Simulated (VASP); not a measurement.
Input of a VASP 6.6.1 run:

Contents of INCAR:

```
SYSTEM = Ge2N
ALGO = Normal
EDIFF = 1E-6
ENCUT = 520
GGA = PE
ISIF = 2
ISMEAR = 0
LASPH = .TRUE.
LCHARG = .FALSE.
LREAL = .FALSE.
LWAVE = .FALSE.
NBANDS = 42
NELM = 100
PREC = Accurate
SIGMA = 0.1
```

The input KPOINTS:

```
k-points
0
G
  6 6 4
  0 0 0
```

POSCAR

```
Ge2N
1.0
    4.3749072904      0.0000000000      0.0000000000
   -2.1874536452      3.7887808527      0.0000000000
    0.0000000000      0.0000000000      5.2535354232
Ge N
4 2
Direct
    0.3333333333      0.6666666667      0.2500000000
    0.6666666667      0.3333333333      0.7500000000
    0.0000000000      0.0000000000      0.0000000000
    0.0000000000      0.0000000000      0.5000000000
    0.3333333333      0.6666666667      0.7500000000
    0.6666666667      0.3333333333      0.2500000000
```

Potentials or basis: VASP PAW PBE potentials, release 64 (Ge_d, N).

Command:

```sh
$ cat potpaw_PBE.64/Ge_d/POTCAR potpaw_PBE.64/N/POTCAR > POTCAR
$ mpirun -np 1 vasp_std > vasp.out
```

Task: What does it give for the band gap on the k mesh?

Result: Zero (bands 33 and 34 overlap by 2.19 eV).

Task: Estimate the pressure.

Result: 0.0 GPa.

The PBE single point behind this (6 atoms in its input) took 75 s of wall time on one MPI rank of Intel Xeon Platinum 8259CL (Skylake/Cascade Lake). The host was shared, so the time is rough.
